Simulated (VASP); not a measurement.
Write the native input for VASP 6.6.1 that does the following.

| Quantity | Value |
| --- | --- |
| Task | single point |
| Functional | PBEsol |
| Potentials or basis | VASP PAW PBE potentials, release 64 (Y_sv) |
| Cutoff | 520 eV |
| k mesh | 14 × 14 × 10 |
| Occupations | gaussian, width 0.1 eV |
| Spin | no spin polarisation |
| Dipole correction | no |
| Further INCAR settings | ALGO = Fast; EDIFF = 1e-07; NBANDS = 18 |

The structure of Y lies in POSCAR:

```
Y
1.0
    2.4635876322      2.4635876322      0.0000000000
   -2.4635876322      2.4635876322      0.0000000000
    0.0000000000      0.0000000000      4.9271752643
Y
2
Direct
    0.0000000000      0.0000000000      0.0000000000
    0.5000000000      0.5000000000      0.5000000000
```

This isn't the form of Y at room conditions, which is hcp.

This cell differs from its parent crystal: equal strain along all axes, cell held: -1.0 %.

These files were run (other wordings do the same):

INCAR

```
SYSTEM = Y
PREC = Accurate
ENCUT = 520
EDIFF = 1E-7
ISMEAR = 0
SIGMA = 0.1
LREAL = .FALSE.
LASPH = .TRUE.
NELM = 100
ALGO = Fast
ISIF = 2
LWAVE = .FALSE.
LCHARG = .FALSE.
GGA = PS
NBANDS = 18
```

KPOINTS

```
Automatic mesh
0
G
  14 14 10
  0 0 0
```

Potentials or basis: VASP PAW PBE potentials, release 64 (Y_sv).

Command:

```sh
$ cat potpaw_PBE.64/Y_sv/POTCAR > POTCAR
$ mpirun -np 1 vasp_std > vasp.out
```

It gave:

* Pressure: 1.2 GPa
* Band gap on the k mesh: zero (bands 11 and 12 overlap by 1.94 eV)

Caveat: the cell differs from its parent crystal (equal strain along all axes, cell held: -1.0 %); the PAW data sets were made with another functional, which shifts forces and pressure a little.

Run time: 2.6 min on 1 thread of Intel(R) Xeon(R) 6975P-C (Granite Rapids) (shared host), peak memory 0.35 GiB.
